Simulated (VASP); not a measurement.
# LuH2 (Fm-3m) in VASP: a series of runs

Runs on LuH2. Level: PBEsol. Tasks: single point.

Everything below comes from runs of VASP 6.6.1. Logs are shortened: lines on timing, memory, paths and dates and some standing lists are left out, and cuts for length are marked.

## (1) The cell of the first run

It takes space group Fm-3m (No. 225, cubic). Conventional cell: a = 4.817 Å, b = 4.817 Å, c = 4.817 Å, α = 90.00°, β = 90.00°, γ = 90.00°. Lu (site symmetry m-3m) has 8 H at 2.09 Å within 2.8 Å. H (site symmetry -43m) has 4 Lu at 2.09 Å and 6 H at 2.41 Å within 2.8 Å.

## (2) Single point, PBEsol

Input file INCAR:

```
PREC = Accurate
ENCUT = 600
EDIFF = 1E-6
ISMEAR = -1
SIGMA = 0.1
LREAL = False
LASPH = True
NELM = 120
ALGO = Normal
ISIF = 2
LWAVE = False
LCHARG = True
GGA = PS
LELF = True
LVHAR = True
NBANDS = 20
GGA_COMPAT = False
```

Input file KPOINTS:

```
Automatic mesh
0
Gamma
  11 11 11
```

Input file POSCAR:

```
LuH2
1.0
    0.0000000000      2.4086807178      2.4086807178
    2.4086807178      0.0000000000      2.4086807178
    2.4086807178      2.4086807178      0.0000000000
Lu H
1 2
Direct
    0.0000000000      0.0000000000      0.0000000000
    0.2500000000      0.2500000000      0.2500000000
    0.7500000000      0.7500000000      0.7500000000
```

Potentials or basis: VASP PAW PBE potentials, release 64 (Lu, H).

The run is started by

```bash
> cat potpaw_PBE.64/Lu/POTCAR potpaw_PBE.64/H/POTCAR > POTCAR
> mpirun -np 1 vasp_std > vasp.out
```

OUTCAR:

```text
PREC = Accurate
   ENCUT = 600
   EDIFF = 1E-6
   ISMEAR = -1
   LREAL = False
   LASPH = True
   NELM = 120
   ISIF = 2
   GGA = PS

 ion  position               nearest neighbor table
   1  0.000  0.000  0.000-   3 2.09   3 2.09   3 2.09   2 2.09   3 2.09   2 2.09   2 2.09   2 2.09

   2  0.250  0.250  0.250-   1 2.09   1 2.09   1 2.09   1 2.09
   3  0.750  0.750  0.750-   1 2.09   1 2.09   1 2.09   1 2.09

  LATTYP: Found a face centered cubic cell.
 ALAT       =     4.8173614356

  Lattice vectors:

 A1 = (   0.0000000000,   2.4086807178,   2.4086807178)
 A2 = (   2.4086807178,   0.0000000000,   2.4086807178)
 A3 = (   2.4086807178,   2.4086807178,   0.0000000000)

Analysis of symmetry for initial positions (statically):
=====================================================================
 Subroutine PRICEL returns:
 Original cell was already a primitive cell.

 Routine SETGRP: Setting up the symmetry group for a
 face centered cubic supercell.

 Subroutine GETGRP returns: Found 48 space group operations
 (whereof 48 operations were pure point group operations)
 out of a pool of 48 trial point group operations.

The static configuration has the point symmetry O_h .

Analysis of symmetry for dynamics (positions and initial velocities):
=====================================================================
 Subroutine PRICEL returns:
 Original cell was already a primitive cell.

 Routine SETGRP: Setting up the symmetry group for a
 face centered cubic supercell.

 Subroutine GETGRP returns: Found 48 space group operations
 (whereof 48 operations were pure point group operations)
 out of a pool of 48 trial point group operations.

The dynamic configuration has the point symmetry O_h .

 Subroutine INISYM returns: Found 48 space group operations
 (whereof 48 operations are pure point group operations),
 and found     1 'primitive' translations

----------------------------------------------------------------------------------------

                                     Primitive cell

  volume of cell :      27.9491

  direct lattice vectors                    reciprocal lattice vectors
     0.000000000  2.408680718  2.408680718    -0.207582514  0.207582514  0.207582514
     2.408680718  0.000000000  2.408680718     0.207582514 -0.207582514  0.207582514
     2.408680718  2.408680718  0.000000000     0.207582514  0.207582514 -0.207582514

  length of vectors
     3.406388939  3.406388939  3.406388939     0.359543462  0.359543462  0.359543462

  position of ions in fractional coordinates (direct lattice)
     0.000000000  0.000000000  0.000000000
     0.250000000  0.250000000  0.250000000
     0.750000000  0.750000000  0.750000000

  ion indices of the primitive-cell ions
   primitive index   ion index
                 1           1
                 2           2
                 3           3

----------------------------------------------------------------------------------------

 KPOINTS: Automatic mesh

Automatic generation of k-mesh.
 Grid dimensions read from file:
 generate k-points for:   11   11   11

 Generating k-lattice:

  Cartesian coordinates                     Fractional coordinates (reciprocal lattice)
    -0.018871138  0.018871138  0.018871138     0.090909091  0.000000000  0.000000000
     0.018871138 -0.018871138  0.018871138     0.000000000  0.090909091  0.000000000
     0.018871138  0.018871138 -0.018871138     0.000000000  0.000000000  0.090909091

  Length of vectors
     0.032685769  0.032685769  0.032685769

  Shift w.r.t. Gamma in fractional coordinates (k-lattice)
     0.000000000  0.000000000  0.000000000

 Subroutine IBZKPT returns following result:
 ===========================================

 Found     56 irreducible k-points:

 Following reciprocal coordinates:
            Coordinates               Weight
  0.000000  0.000000  0.000000      1.000000
  0.090909  0.000000  0.000000      8.000000
  0.181818  0.000000  0.000000      8.000000
  0.272727  0.000000  0.000000      8.000000
  0.363636  0.000000  0.000000      8.000000
  0.454545  0.000000  0.000000      8.000000
[... 16 lines left out ...]
 -0.272727  0.181818  0.000000     24.000000
 -0.181818  0.181818  0.000000     12.000000
 [... further k-points ...]
   k-points           NKPTS =     56   k-points in BZ     NKDIM =     56   number of bands    NBANDS=     20
   number of dos      NEDOS =    301   number of ions     NIONS =      3
   total plane-waves  NPLWV =  21952
   dimension x,y,z NGX =    28 NGY =   28 NGZ =   28
   dimension x,y,z NGXF=    56 NGYF=   56 NGZF=   56
   ions per type =               1   2
   NGX,Y,Z   is equivalent  to a cutoff of  13.67, 13.67, 13.67 a.u.
   NGXF,Y,Z  is equivalent  to a cutoff of  27.33, 27.33, 27.33 a.u.
 SYSTEM =  unknown system
   PREC   = accura    normal or accurate (medium, high low for compatibility)
   ISTART =      0    job   : 0-new  1-cont  2-samecut
   ICHARG =      2    charge: 1-file 2-atom 10-const
   ISPIN  =      1    spin polarized calculation?
   LNONCOLLINEAR =      F non collinear calculations
   LSORBIT =      F    spin-orbit coupling
   LASPH  =      T    aspherical Exc in radial PAW
   ENCUT  =  600.0 eV  44.10 Ry    6.64 a.u.   6.80  6.80  6.80*2*pi/ulx,y,z
   NELM   =    120;   NELMIN=  2; NELMDL= -5     # of ELM steps
   EDIFF  = 0.1E-05   stopping-criterion for ELM
   LREAL  =      F    real-space projection
   EDIFFG = 0.1E-04   stopping-criterion for IOM
   NSW    =      0    number of steps for IOM
   IBRION =     -1    ionic relax: 0-MD 1-quasi-New 2-CG
   NFREE  =      0    steps in history (QN), initial steepest desc. (CG)
   ISIF   =      2    stress and relaxation
   ISYM   =      2    0-nonsym 1-usesym 2-fastsym
   POTIM  = 0.5000    time-step for ionic-motion
   TEBEG  =    0.0;   TEEND  =   0.0 temperature during run
   PSTRESS=    0.0 pullay stress
   NELECT =      27.0000    total number of electrons
   NUPDOWN=      -1.0000    fix difference up-down
   EMIN   =  10.00;   EMAX   =-10.00  energy-range for DOS
   EFERMI =   0.00;   METHOD = LEGACY
   ISMEAR =    -1;   SIGMA  =   0.10  broadening in eV -4-tet -1-fermi 0-gaus
   EFERMI_NEDOS =   21; number of points for ismear=-14 and -15
   IALGO  =     38    algorithm
   IMIX   =      4    mixing-type and parameters
     AMIX     =   0.40;   BMIX     =  1.00
     AMIX_MAG =   1.60;   BMIX_MAG =  1.00
  volume/ion in A,a.u.               =       9.32        62.87
  Fermi-wavevector in a.u.,A,eV,Ry     =   1.618354  3.058246 35.634605  2.619070
  Thomas-Fermi vector in A             =   2.712631
   LORBIT       =      0    0 simple, 1 ext, 2 COOP (PROOUT), +10 PAW based schemes
   GGA     = PS    functional components
   LHFCALC =     F    Hartree Fock is set to
   AEXX    =    0.0000 exact exchange contribution
   IVDW    =     0    specifies the selected vdW correction
   LEPSILON=     F    determine dielectric tensor
   LRPA    =     F    only Hartree local field effects (RPA)
 non-spin polarized calculation
  energy-cutoff  :      600.00
  volume of cell :       27.95
 maximum number of plane-waves:       950
   NGX = 13   NGY = 13   NGZ = 13

 number of electron      27.0000006 magnetization

 Free energy of the ion-electron system (eV)
  ---------------------------------------------------
  ext. energy  EPLUGINS =         0.00000000
  ---------------------------------------------------
  free energy    TOTEN  =       -13.62749737 eV

  energy without entropy =      -13.60810457  energy(sigma->0) =      -13.61780097

 E-fermi :   2.9683     XC(G=0): -11.8530

 val. band max:        2.9388346542   @ k =   0.4545   0.2727   0.0909
 cond. band min:       3.0252091347   @ k =  -0.4545   0.1818   0.0000
 fundamental gap:      0.0863744805
 Fermi energy:         2.9683037101

 k-point     1 :       0.0000    0.0000    0.0000
  band No.  band energies     occupation
      1     -52.7282      2.00000
      2     -23.1838      2.00000
      3     -23.1838      2.00000
      4     -23.1838      2.00000
      5      -6.7781      2.00000
      6      -2.0062      2.00000
[... 12 lines left out ...]
     19      14.0279      0.00000
     20      16.3102      0.00000

 k-point     2 :       0.0909    0.0000    0.0000
  band No.  band energies     occupation
      1     -52.7249      2.00000
      2     -23.2441      2.00000
      3     -23.1908      2.00000
      4     -23.1908      2.00000
      5      -6.5510      2.00000
      6      -2.0165      2.00000
[... 12 lines left out ...]
     19      13.0547      0.00000
     20      16.8472      0.00000

 k-point     3 :       0.1818    0.0000    0.0000
  band No.  band energies     occupation
      1     -52.7161      2.00000
      2     -23.4017      2.00000
      3     -23.2094      2.00000
      4     -23.2094      2.00000
      5      -5.9284      2.00000
      6      -2.0452      2.00000
[... 12 lines left out ...]
     19      11.9854      0.00000
     20      17.2740      0.00000

 k-point     4 :       0.2727    0.0000    0.0000
  band No.  band energies     occupation
      1     -52.7046      2.00000
      2     -23.5998      2.00000
      3     -23.2337      2.00000
      4     -23.2337      2.00000
      5      -5.0962      2.00000
      6      -2.0738      2.00000
[... 12 lines left out ...]
     19      12.2569      0.00000
     20      14.7528      0.00000

 k-point     5 :       0.3636    0.0000    0.0000
  band No.  band energies     occupation
      1     -52.6941      2.00000
      2     -23.7745      2.00000
      3     -23.2558      2.00000
      4     -23.2558      2.00000
      5      -4.3796      2.00000
      6      -2.0460      2.00000
[... 12 lines left out ...]
     19      12.3344      0.00000
     20      14.0999      0.00000
[... 353 lines left out ...]
      6      -2.0072      2.00000
[... 12 lines left out ...]
     19      11.3223      0.00000
     20      14.4128      0.00000

 k-point    22 :      -0.3636    0.1818    0.0000
  band No.  band energies     occupation
      1     -52.6839      2.00000
      2     -23.7851      2.00000
      3     -23.4294      2.00000
      4     -23.2855      2.00000
      5      -3.4428      2.00000
      6      -2.0471      2.00000
[... 12 lines left out ...]
     19      11.6080      0.00000
     20      13.8698      0.00000

 k-point    23 :      -0.2727    0.1818    0.0000
  band No.  band energies     occupation
      1     -52.6910      2.00000
      2     -23.6947      2.00000
      3     -23.4055      2.00000
      4     -23.2558      2.00000
      5      -3.9267      2.00000
      6      -2.1238      2.00000
[... 12 lines left out ...]
     19      11.7997      0.00000
     20      13.2576      0.00000

 k-point    24 :      -0.1818    0.1818    0.0000
  band No.  band energies     occupation
      1     -52.7008      2.00000
      2     -23.5824      2.00000
      3     -23.3418      2.00000
      4     -23.2278      2.00000
      5      -4.7280      2.00000
      6      -2.1105      2.00000
[... 12 lines left out ...]
     19      12.0660      0.00000
     20      14.0042      0.00000

 [... further k-points ...]

------------------------ aborting loop because EDIFF is reached ----------------------------------------

  FORCE on cell =-STRESS in cart. coord.  units (eV):
  Direction    XX          YY          ZZ          XY          YZ          ZX
  --------------------------------------------------------------------------------------
  -------------------------------------------------------------------------------------
  Total        1.8480335      1.8480335      1.8480335     -0.0000000      0.0000000     -0.0000000
  in kB      105.9382286    105.9382286    105.9382286     -0.0000000      0.0000000     -0.0000000
  external PRESSURE =     105.9382286 kB  Pullay stress =       0.0000000 kB

 VOLUME and BASIS-vectors are now :
 -----------------------------------------------------------------------------
  energy-cutoff  :      600.00
  volume of cell :       27.95
      direct lattice vectors                 reciprocal lattice vectors
     0.000000000  2.408680718  2.408680718    -0.207582514  0.207582514  0.207582514
     2.408680718  0.000000000  2.408680718     0.207582514 -0.207582514  0.207582514
     2.408680718  2.408680718  0.000000000     0.207582514  0.207582514 -0.207582514

 POSITION                                       TOTAL-FORCE (eV/Angst)
 -----------------------------------------------------------------------------------
      0.00000      0.00000      0.00000        -0.000000      0.000000      0.000000
      1.20434      1.20434      1.20434        -0.000000     -0.000000     -0.000000
      3.61302      3.61302      3.61302         0.000000     -0.000000      0.000000
 -----------------------------------------------------------------------------------
    total drift:                               -0.000000     -0.000000      0.000000

  FREE ENERGIE OF THE ION-ELECTRON SYSTEM (eV)
  ---------------------------------------------------
  free  energy   TOTEN  =       -13.6274973693 eV

  energy  without entropy=      -13.6081045690  energy(sigma->0) =      -13.61780097
```

Run time: 77 s. Hardware: 1 thread of Intel Xeon 8259CL, shared host; peak memory 0.2 GiB.

What came out:

```
Free energy            : -13.6275 eV
Pressure               : 10.6 GPa
Band gap on the k mesh : zero (an odd number of electrons rules out a gap without spin polarisation)
```

Caveat: the cell stands under pressure; the PAW data sets were made with another functional, which shifts forces and pressure a little; spin-orbit coupling is left out, which moves the levels of the heavy elements; an odd number of electrons without spin polarisation forces a metal; a magnetic or distorted state may lie lower.

## (3) Single point, PBEsol

This run uses another cell than the first one, of 9.69 Å³/atom.

Input file INCAR:

```
ALGO     = Normal         # electronic algorithm
EDIFF    = 1E-6           # SCF threshold, eV
ENCUT    = 600            # plane-wave cutoff, eV
GGA      = PS             # functional
GGA_COMPAT= False        
ISIF     = 2              # what is computed and relaxed
ISMEAR   = -1             # smearing method
LASPH    = True           # aspherical terms in the spheres
LCHARG   = False          # write CHGCAR
LREAL    = False          # projectors in reciprocal space
LWAVE    = False          # write WAVECAR
NBANDS   = 20             # bands
NELM     = 120            # most SCF steps
PREC     = Accurate       # precision mode
SIGMA    = 0.1            # smearing width, eV
```

Input file KPOINTS:

```
k-points
0
Gamma
  11 11 11
```

Input file POSCAR:

```
LuH2
1.0
    0.0000000000      2.4407981900      2.4407981900
    2.4407981900      0.0000000000      2.4407981900
    2.4407981900      2.4407981900      0.0000000000
Lu H
1 2
Direct
    0.0000000000      0.0000000000      0.0000000000
    0.2500000000      0.2500000000      0.2500000000
    0.7500000000      0.7500000000      0.7500000000
```

Potentials or basis: VASP PAW PBE potentials, release 64 (Lu, H).

The run is started by

```bash
> cat potpaw_PBE.64/Lu/POTCAR potpaw_PBE.64/H/POTCAR > POTCAR
> mpirun -np 1 vasp_std > vasp.out
```

Run time: 78 s. Hardware: 1 thread of Intel Xeon 8259CL, shared host; peak memory 0.2 GiB.

Results (log left out):

| Property | Result |
| --- | --- |
| Free energy | -13.6845 eV |
| Pressure | 5.6 GPa |
| Band gap on the k mesh | zero (an odd number of electrons rules out a gap without spin polarisation) |

Levels at points of the mesh, in eV from the Fermi level:
```csv
k point,band 9,band 10,band 11,band 12,band 13,band 14,band 15,band 16,band 17,band 18
"(0.00, 0.00, 0.00)",-4.64,-4.55,-4.55,-4.55,-0.17,1.48,1.48,1.48,4.61,4.61
```

Caveat: the cell stands under pressure; the PAW data sets were made with another functional, which shifts forces and pressure a little; spin-orbit coupling is left out, which moves the levels of the heavy elements; an odd number of electrons without spin polarisation forces a metal; a magnetic or distorted state may lie lower.

## (4) Single point, PBEsol

This run uses another cell than the first one, of 9.96 Å³/atom.

Input file INCAR:

```
  PREC = Accurate
  ENCUT = 600
  EDIFF = 1E-6
  ISMEAR = -1
  SIGMA = 0.1
  LREAL = False
  LASPH = True
  NELM = 120
  ALGO = Normal
  ISIF = 2
  LWAVE = False
  LCHARG = False
  GGA = PS
  NBANDS = 20
  GGA_COMPAT = False
```

Input file KPOINTS:

```
regular mesh
0
Gamma
  11 11 11
```

Input file POSCAR:

```
LuH2
1.0
    0.0000000000      2.4630374577      2.4630374577
    2.4630374577      0.0000000000      2.4630374577
    2.4630374577      2.4630374577      0.0000000000
Lu H
1 2
Direct
    0.0000000000      0.0000000000      0.0000000000
    0.2500000000      0.2500000000      0.2500000000
    0.7500000000      0.7500000000      0.7500000000
```

The run is started by

```bash
> cat potpaw_PBE.64/Lu/POTCAR potpaw_PBE.64/H/POTCAR > POTCAR
> mpirun -np 1 vasp_std > vasp.out
```

Run time: 67 s. Hardware: 1 thread of Intel Xeon 8259CL, shared host; peak memory 0.2 GiB.

It converged, with:

- Free energy: -13.7046 eV
- Pressure: 2.6 GPa
- Band gap on the k mesh: zero (an odd number of electrons rules out a gap without spin polarisation)

Levels at points of the mesh, in eV from the Fermi level:
| k point | band 9 | band 10 | band 11 | band 12 | band 13 | band 14 | band 15 | band 16 | band 17 | band 18 |
| --- | --- | --- | --- | --- | --- | --- | --- | --- | --- | --- |
| (0.00, 0.00, 0.00) | -4.72 | -4.63 | -4.63 | -4.63 | -0.25 | 1.44 | 1.44 | 1.44 | 4.48 | 4.48 |

Caveat: the PAW data sets were made with another functional, which shifts forces and pressure a little; spin-orbit coupling is left out, which moves the levels of the heavy elements; an odd number of electrons without spin polarisation forces a metal; a magnetic or distorted state may lie lower.

## (5) Single point, PBEsol

This run uses another cell than the first one, of 10.16 Å³/atom.

Input file INCAR:

```
SYSTEM = LuH2
ALGO = Normal
EDIFF = 1E-6
ENCUT = 600
GGA = PS
GGA_COMPAT = .False.
ISIF = 2
ISMEAR = -1
LASPH = .True.
LCHARG = .False.
LREAL = .False.
LWAVE = .False.
NBANDS = 20
NELM = 120
PREC = Accurate
SIGMA = 0.1
```

Input file KPOINTS:

```
k-points
0
Gamma
  11 11 11
  0 0 0
```

Input file POSCAR:

```
LuH2
1.0
    0.0000000000      2.4791512122      2.4791512122
    2.4791512122      0.0000000000      2.4791512122
    2.4791512122      2.4791512122      0.0000000000
Lu H
1 2
Direct
    0.0000000000      0.0000000000      0.0000000000
    0.2500000000      0.2500000000      0.2500000000
    0.7500000000      0.7500000000      0.7500000000
```

The run is started by

```bash
> cat potpaw_PBE.64/Lu/POTCAR potpaw_PBE.64/H/POTCAR > POTCAR
> mpirun -np 1 vasp_std > vasp.out
```

Run time: 70 s. Hardware: 1 thread of Intel Xeon 8259CL, shared host; peak memory 0.2 GiB.

It converged, with:

* Free energy: -13.7102 eV
* Pressure: 0.5 GPa
* Band gap on the k mesh: zero (an odd number of electrons rules out a gap without spin polarisation)

Levels at points of the mesh, in eV from the Fermi level:
```tsv
k point	band 10	band 11	band 12	band 13	band 14	band 15	band 16	band 17
(0.00, 0.00, 0.00)	-4.69	-4.69	-4.69	-0.31	1.42	1.42	1.42	4.40
```

Caveat: the PAW data sets were made with another functional, which shifts forces and pressure a little; spin-orbit coupling is left out, which moves the levels of the heavy elements; an odd number of electrons without spin polarisation forces a metal; a magnetic or distorted state may lie lower.

## (6) The runs side by side

| cell | gap on the mesh (eV) | pressure (GPa) |
| --- | --- | --- |
| a = 3.406 Å, angles 60.0°, 3 atoms | none | 10.6 |
| a = 3.452 Å, angles 60.0°, 3 atoms | none | 5.6 |
| a = 3.483 Å, angles 60.0°, 3 atoms | none | 2.6 |
| a = 3.506 Å, angles 60.0°, 3 atoms | none | 0.5 |

Alike in all rows: task single point; level PBEsol; potentials or basis VASP PAW PBE potentials, release 64 (Lu, H); no spin polarisation; k mesh 11 × 11 × 11; cutoff (eV) 600; smearing fermi-dirac 0.1 eV.

Caveats: the PAW data sets were made with another functional, which shifts forces and pressure a little; spin-orbit coupling is left out, which moves the levels of the heavy elements; an odd number of electrons without spin polarisation forces a metal; a magnetic or distorted state may lie lower; the cell stands under pressure (at least some runs).

Absolute energies hang on the potentials; compare differences alone.

The gap in the log of VASP goes by the Fermi energy; the results here count the filled bands.